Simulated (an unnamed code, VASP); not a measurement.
**Two plane-wave programs on Ir**

The input POSCAR:

```
Ir
1.0
    2.7513778946      0.0000000000      0.0000000000
   -1.3756889473      2.3827631521      0.0000000000
    0.0000000000      0.0000000000      4.6407816000
Ir
2
Direct
    0.6666666667      0.3333333333      0.7500000000
    0.3333333333      0.6666666667      0.2500000000
```

File INCAR.step1:

```
SYSTEM = Ir
  PREC = Accurate
  ENCUT = 520
  ISMEAR = 0
  SIGMA = 0.15
  LREAL = .FALSE.
  LASPH = .TRUE.
  NELM = 80
  NBANDS = 16
  GGA = PE
  ALGO = Normal
  EDIFF = 1E-4
  LWAVE = .TRUE.
  LCHARG = .FALSE.
```

INCAR.step2

```
SYSTEM = Ir
  PREC = Accurate
  ENCUT = 520
  EDIFF = 1E-6
  ISMEAR = 0
  SIGMA = 0.15
  LREAL = .FALSE.
  LASPH = .TRUE.
  NELM = 80
  ALGO = Normal
  ISIF = 2
  LWAVE = .FALSE.
  LCHARG = .TRUE.
  METAGGA = R2SCAN
  LMIXTAU = .TRUE.
  LELF = .TRUE.
  LVHAR = .TRUE.
  NBANDS = 16
  ISTART = 1
```

Contents of KPOINTS:

```
regular mesh
0
G
  18 18 12
  0 0 0
```

Input for the unnamed code:

```yaml
crystal:
  lattice:
    - [2.7513778946, 0.0, 0.0]
    - [-1.3756889473, 2.3827631521, 0.0]
    - [0.0, 0.0, 4.6407816]
  atoms:
    - { symbol: Ir, position: [0.6666666667, 0.3333333333, 0.75] }
    - { symbol: Ir, position: [0.3333333333, 0.6666666667, 0.25] }
basis:
  ecutwfc: 500
kpoints:
  mp_grid: { grid: [18, 18, 12] }
hamiltonian:
  xc: r2scan
scf:
  occupations: { method: gaussian, width: 0.15 }
output:
  forces: true
  stress: true
  eigenvalues: true
  write_density: true
  write_potential: true
  elf: true
  volumetric_format: npy
```

Change from the starting cell: strain +0.000 along x and y, +0.040 along z, atoms carried along.

Alike in both runs: task single point; functional r2SCAN; k mesh 18 × 18 × 12; occupations gaussian, width 0.15 eV; no spin polarisation.

|  | VASP | unnamed code |
| --- | --- | --- |
| version | VASP 6.6.1 | unnamed code |
| potentials or method | VASP PAW PBE potentials, release 64 (Ir) | scalar-relativistic, plane waves, PAW |
| plane-wave cutoff (eV) | 520 | 500 |
| valence electrons in the cell | 18 | 34 |

VASP gave:

| Quantity | Value |
| --- | --- |
| gap on the k mesh at the Fermi level (eV) | none |
| pressure (GPa) | -18.1 |
| traceless stress, the component that is largest in VASP (GPa) | -7.35 |

Problem. What did the unnamed code give for the same quantities?

Solution. gap on the k mesh at the Fermi level (eV): none; pressure (GPa): -19.9; traceless stress, the component that is largest in VASP (GPa): -7.35.

VASP's potentials were made for PBE, not for r2SCAN. A gap of «none» marks a metal or a gap that the smearing closes. The functional is the same, so the differences come from potentials, cutoffs and numerics. VASP's potentials hold 18 valence electrons a cell and the unnamed code's 34, so a difference there can come from the potentials and not from the codes.

Spin-orbit coupling is off throughout.

Cost of the runs:

|  | unnamed code | VASP |
| --- | --- | --- |
| wall time | 39 s | not given |
| run on | 1 thread | 1 core |
| processor | Arm Neoverse N1 | Intel Xeon Platinum 8488C (Sapphire Rapids) |
| launch command | `dft run input.yaml --threads 1 --pin off --max-ram 2560MiB --backend cpu --events-out ev --progress --plain --runs-dir out` | `mpirun -np 1 vasp_std > vasp.out` |

Each time is that of a single run on a host shared with other jobs, which can slow it. A run may also have computed things that aren't shown. The unnamed code was a development build. These times show the scale of the cost.
